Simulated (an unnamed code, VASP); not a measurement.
ScH2 in VASP and in the unnamed code

File INCAR:

```
PREC     = Accurate       # precision mode
ENCUT    = 520            # plane-wave cutoff, eV
EDIFF    = 1E-6           # SCF threshold, eV
ISMEAR   = 0              # smearing method
SIGMA    = 0.1            # smearing width, eV
LREAL    = False          # projectors in reciprocal space
LASPH    = True           # aspherical terms in the spheres
NELM     = 100            # most SCF steps
ALGO     = Normal         # electronic algorithm
ISIF     = 2              # what is computed and relaxed
LWAVE    = False          # write WAVECAR
LCHARG   = False          # write CHGCAR
GGA      = PE             # functional
NBANDS   = 14             # bands
```

Contents of KPOINTS:

```
regular mesh
0
Gamma
  18 18 12
```

The input POSCAR:

```
ScH2
1.0
    3.4003659003      0.0000000000      0.0000000000
   -1.7001829501      2.9448032518      0.0000000000
    0.0000000000      0.0000000000      3.6189456887
Sc H
1 2
Direct
    0.0000000000      0.0000000000      0.0000000000
    0.3333333333      0.6666666667      0.0000000000
    0.6666666667      0.3333333333      0.0000000000
```

Input for the unnamed code:

```yaml
crystal:
  lattice:
    - [3.4003659003, 0.0, 0.0]
    - [-1.7001829501, 2.9448032518, 0.0]
    - [0.0, 0.0, 3.6189456887]
  atoms:
    - { symbol: Sc, position: [0.0, 0.0, 0.0] }
    - { symbol: H, position: [0.3333333333, 0.6666666667, 0.0] }
    - { symbol: H, position: [0.6666666667, 0.3333333333, 0.0] }
basis:
  ecutwfc: 420
kpoints:
  mp_grid: { grid: [18, 18, 12] }
  band_path:
    path:
      - [[0.0, 0.0, 0.0], [0.5, 0.0, 0.0], [0.33333333, 0.33333333, 0.0], [0.0, 0.0, 0.0], [0.0, 0.0, 0.5], [0.5, 0.0, 0.5], [0.33333333, 0.33333333, 0.5], [0.0, 0.0, 0.5]]
      - [[0.5, 0.0, 0.5], [0.5, 0.0, 0.0]]
      - [[0.33333333, 0.33333333, 0.5], [0.33333333, 0.33333333, 0.0]]
    npoints: 14
hamiltonian:
  xc: pbe
scf:
  occupations: { method: gaussian, width: 0.1 }
  n_extra_bands: 7
output:
  forces: true
  stress: true
  eigenvalues: true
  populations: true
  dos: { projected: true, de: 0.02, nscf_kmesh: { grid: [22, 22, 15] } }
  bader: true
  write_density: true
  write_potential: true
  elf: true
  volumetric_format: npy
```

Alike in both runs: task single point; functional PBE; k mesh 18 × 18 × 12; occupations gaussian, width 0.1 eV; no spin polarisation.

```csv
,VASP,unnamed code
version,VASP 6.6.1,unnamed code
potentials or method,"VASP PAW PBE potentials, release 64 (Sc_sv, H), cutoff 520 eV","scalar-relativistic, plane waves, PAW"
valence electrons in the cell,13,13
```

The unnamed code gave:

```
gap on the k mesh at the Fermi level (eV)                     : none
pressure (GPa)                                                : 0.0
traceless stress, the component that is largest in VASP (GPa) : -0.03
```

Q: Estimate VASP's values.

A: gap on the k mesh at the Fermi level (eV): none; pressure (GPa): 0.1; traceless stress, the component that is largest in VASP (GPa): -0.31.

A gap of «none» marks a metal or a gap that the smearing closes. With one functional, cell and mesh, what is left measures potentials, basis and numerics.

Time and hardware:

|  | VASP | unnamed code |
| --- | --- | --- |
| wall time | not given | 26 s |
| run on | 1 core | 1 thread |
| processor | Intel Xeon Platinum 8488C (Sapphire Rapids) | Arm Neoverse V2 |
| launch command | `mpirun -np 1 vasp_std > vasp.out` | `dft run input.yaml --threads 1 --pin off --max-ram 2048MiB --backend cpu --events-out ev --progress --plain --runs-dir out` |

Each time is that of a single run on a shared host, so it is rough. A time includes anything else that the run computed. The unnamed code was a development build.
